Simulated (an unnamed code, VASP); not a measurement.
**Two plane-wave programs on Si3As2**

```xyz
5
Lattice="2.9995 0.0000 0.0000 0.0000 6.6914 0.0000 0.0000 0.0000 8.1020" Properties=species:S:1:pos:R:3 pbc="T T T"
Si    0.0000    1.4832    4.0510
Si    0.0000    5.2082    4.0510
Si    1.4998    3.3457    4.0510
As    0.0000    0.0000    5.9225
As    0.0000    0.0000    2.1796
```

Alike in both runs: functional PBE; k mesh 12 × 6 × 6; occupations gaussian, width 0.1 eV; no spin polarisation.

The unnamed code relaxed the structure, and its values are those at the end. VASP's run is a single point on that final structure, the one shown.

|  | VASP | unnamed code |
| --- | --- | --- |
| version | VASP 6.6.1 | unnamed code |
| potentials or method | VASP PAW PBE potentials, release 64 (Si, As) | scalar-relativistic, plane waves, PAW |
| plane-wave cutoff (eV) | 520 | 420 |
| valence electrons in the cell | 22 | 42 |

VASP gave:

```
gap on the k mesh at the Fermi level (eV) : none
pressure (GPa)                            : 0.1
rms of the force components (eV/Å)        : 0.021
```

Problem. Estimate the unnamed code's values.

Solution. gap on the k mesh at the Fermi level (eV): none; pressure (GPa): 0.0; rms of the force components (eV/Å): 0.001.

A gap of «none» marks a metal or a gap that the smearing closes. With one functional, cell and mesh, what is left measures potentials, basis and numerics. VASP's potentials hold 22 valence electrons a cell and the unnamed code's 42, so a difference there can come from the potentials and not from the codes.

Run times:

|  | unnamed code | VASP |
| --- | --- | --- |
| wall time | 7.1 min | not given |
| run on | 1 thread | 1 core |
| processor | Intel Xeon at 2.7 GHz | Intel Xeon 8259CL |
| launch command | `dft run input.yaml --threads 1 --pin off --max-ram 2560MiB --backend cpu --events-out ev --progress --plain --runs-dir out` | `mpirun -np 1 vasp_std > vasp.out` |

Each run was timed once on a host shared with other jobs, which can slow it. The unnamed code's time covers its whole relaxation, of 11 steps. The unnamed code was a development build. These times show the scale of the cost.
